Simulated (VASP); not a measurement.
Runs of VASP 6.6.1 on Be. The structure is that of space group Fm-3m (No. 225), or close to it. The cells are those of the table. 

```tsv
task	level	cell	cutoff (eV)	gap on the mesh (eV)	pressure (GPa)
single point	PBE	a = 2.233 Å, angles 60.0°, 1 atom	520	none	(a)
single point	PBEsol	a = 2.233 Å, angles 60.0°, 1 atom	520	none	-0.8
relaxation of cell and atoms	PBE	relaxed from a = 2.506 Å, angles 60.0°, 1 atom	600	none	0.0
electric field gradients	r2SCAN	a = 2.233 Å, angles 60.0°, 1 atom	520	none	0.3
```

Alike in all rows: potentials or basis VASP PAW PBE potentials, release 64 (Be); no spin polarisation; k mesh 20 × 20 × 20; smearing fermi-dirac 0.08 eV.

Question: Estimate the missing entries.

Answer: (a) 0.1.

Caveats: the PAW data sets were made with another functional, which shifts forces and pressure a little (some runs).

A gap of «none» marks levels without a gap at the run's occupations.

Time and hardware: 4 timed runs behind this needed 8.8 to 58 s of wall time each, on one MPI rank of Intel Xeon 6975P-C. Of these: PBE single point, 8.8 s; PBEsol single point, 15 s; PBE cell relaxation, 50 s. Each time covers all that its run computed. The hosts were shared with other jobs.
